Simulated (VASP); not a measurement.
Set up this calculation in VASP 6.6.1, as the native input.

```yaml
Task: relaxation of cell and atoms
Functional: PBE
Potentials_or_basis: VASP PAW PBE potentials, release 64 (P, N)
Cutoff: 600 eV
k_mesh: 6 × 4 × 4
Occupations: gaussian, width 0.1 eV
Spin: no spin polarisation
Dipole_correction: no
Further_INCAR_settings: ALGO = Normal; EDIFF = 1e-06; IBRION = 2; EDIFFG = -0.04; NSW = 90; ISIF = 3
```

The structure of PN lies in POSCAR:

```
PN
1.0
    3.4880409807      0.0000000000      0.0000000000
    0.0000000000      6.0550401361      0.0000000000
   -2.2803812113      0.0000000000      3.8428799849
P N
4 4
Direct
    0.8619702050      0.9370526499      0.6667258284
    0.8619702050      0.5629473501      0.1667258284
    0.1380297950      0.4370526499      0.8332741716
    0.1380297950      0.0629473501      0.3332741716
    0.8801935885      0.8343443456      0.0368648689
    0.8801935885      0.6656556544      0.5368648689
    0.1198064115      0.3343443456      0.4631351311
    0.1198064115      0.1656556544      0.9631351311
```

The input as run:

INCAR

```
SYSTEM = PN
PREC = Accurate
ENCUT = 600
EDIFF = 1E-6
ISMEAR = 0
SIGMA = 0.1
LREAL = .FALSE.
LASPH = .TRUE.
NELM = 60
ALGO = Normal
ISIF = 3
LWAVE = .FALSE.
LCHARG = .FALSE.
GGA = PE
IBRION = 2
NSW = 90
EDIFFG = -0.04
```

KPOINTS

```
Automatic mesh
0
G
  6 4 4
  0 0 0
```

Potentials or basis: VASP PAW PBE potentials, release 64 (P, N).

Command:

```console
$ cat potpaw_PBE.64/P/POTCAR potpaw_PBE.64/N/POTCAR > POTCAR
$ mpirun -np 1 vasp_std > vasp.out
```

It gave:

| Property | Result |
| --- | --- |
| Relaxed volume | 10.12 Å³/atom |
| Relaxed cell | a = 3.487 Å, b = 6.046 Å, c = 4.463 Å, α = 90.00°, β = 120.67°, γ = 90.00° |
| Space group after relaxing (to 0.1 Å) | P2_1/c (No. 14) |
| Energy gained by relaxing | 0.1 meV/atom |
| Ionic steps | 3 |
| Pressure after relaxing | 0.0 GPa |
| Largest force after relaxing | 0.032 eV/Å |
| Band gap on the k mesh | 1.02 eV |

Run time: 91 s on 1 thread of Intel(R) Xeon(R) 6975P-C (Granite Rapids) (shared host), peak memory 0.25 GiB.
